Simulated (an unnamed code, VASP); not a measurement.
Si3N4: VASP beside the unnamed code

File INCAR:

```
SYSTEM = Si3N4
PREC = Accurate
ENCUT = 520
EDIFF = 1E-6
ISMEAR = 0
SIGMA = 0.02
LREAL = .FALSE.
LASPH = .TRUE.
NELM = 80
ALGO = Normal
ISIF = 2
LWAVE = .FALSE.
LCHARG = .FALSE.
GGA = PS
IBRION = 2
NSW = 50
EDIFFG = -0.01
```

File KPOINTS:

```
Automatic mesh
0
G
  6 6 6
  0 0 0
```

The input POSCAR:

```
Si3N4
1.0
   -3.3317251921      3.3317251921      3.3317251921
    3.3317251921     -3.3317251921      3.3317251921
    3.3317251921      3.3317251921     -3.3317251921
Si N
6 8
Direct
    0.2500000000      0.1250000000      0.8750000000
    0.8750000000      0.2500000000      0.1250000000
    0.7500000000      0.3750000000      0.6250000000
    0.6250000000      0.7500000000      0.3750000000
    0.1250000000      0.8750000000      0.2500000000
    0.3750000000      0.6250000000      0.7500000000
    0.5658240346      0.5658240346      0.5658240346
    0.4341759654      0.5000000000      0.0000000000
    0.5000000000      0.0000000000      0.9341759654
    0.0000000000      0.4341759654      0.5000000000
    0.9341759654      0.5000000000      0.0000000000
    0.0658240346      0.0658240346      0.0658240346
    0.0000000000      0.9341759654      0.5000000000
    0.5000000000      0.0000000000      0.4341759654
```

Input for the unnamed code:

```yaml
crystal:
  lattice:
    - [-3.3317251921, 3.3317251921, 3.3317251921]
    - [3.3317251921, -3.3317251921, 3.3317251921]
    - [3.3317251921, 3.3317251921, -3.3317251921]
  atoms:
    - { symbol: Si, position: [0.25, 0.125, 0.875] }
    - { symbol: Si, position: [0.875, 0.25, 0.125] }
    - { symbol: Si, position: [0.75, 0.375, 0.625] }
    - { symbol: Si, position: [0.625, 0.75, 0.375] }
    - { symbol: Si, position: [0.125, 0.875, 0.25] }
    - { symbol: Si, position: [0.375, 0.625, 0.75] }
    - { symbol: "N", position: [0.5658240346, 0.5658240346, 0.5658240346] }
    - { symbol: "N", position: [0.4341759654, 0.5, 0.0] }
    - { symbol: "N", position: [0.5, 0.0, 0.9341759654] }
    - { symbol: "N", position: [0.0, 0.4341759654, 0.5] }
    - { symbol: "N", position: [0.9341759654, 0.5, 0.0] }
    - { symbol: "N", position: [0.0658240346, 0.0658240346, 0.0658240346] }
    - { symbol: "N", position: [0.0, 0.9341759654, 0.5] }
    - { symbol: "N", position: [0.5, 0.0, 0.4341759654] }
basis:
  ecutwfc: 420
kpoints:
  mp_grid: { grid: [6, 6, 6] }
hamiltonian:
  xc: pbesol
scf:
  occupations: { method: gaussian, width: 0.02 }
output:
  forces: true
  stress: true
  eigenvalues: true
relax:
  adjacent_minimum: "off"
  f_tol: 0.01
  max_steps: 30
```

Alike in both runs: task relaxation of the atoms; functional PBEsol; k mesh 6 × 6 × 6; occupations gaussian, width 0.02 eV; no spin polarisation.

```csv
,VASP,unnamed code
version,VASP 6.6.1,unnamed code
potentials or method,"VASP PAW PBE potentials, release 64 (Si, N)","scalar-relativistic, plane waves, PAW"
plane-wave cutoff (eV),520,420
valence electrons in the cell,64,64
```

```tsv
	VASP	unnamed code	unnamed code less VASP
gap on the k mesh at the Fermi level, each at its own relaxed structure (eV)	3.57	3.56	-0.019
```

VASP's potentials were made for PBE, not for PBEsol. The unnamed code's warnings: stress scf threshold loose.

Cost of the runs:

- unnamed code: 6.5 s of wall time on 4 threads of a virtual AMD Turin (Zen 5), started by `dft run input.yaml --threads 4 --pin off --max-ram 10240MiB --backend cpu --events-out ev --progress --plain --runs-dir out`.

Each run was timed once on a shared host, so it is rough. The unnamed code's time covers its whole relaxation, of 3 steps. The unnamed code was a development build. These times show the scale of the cost.
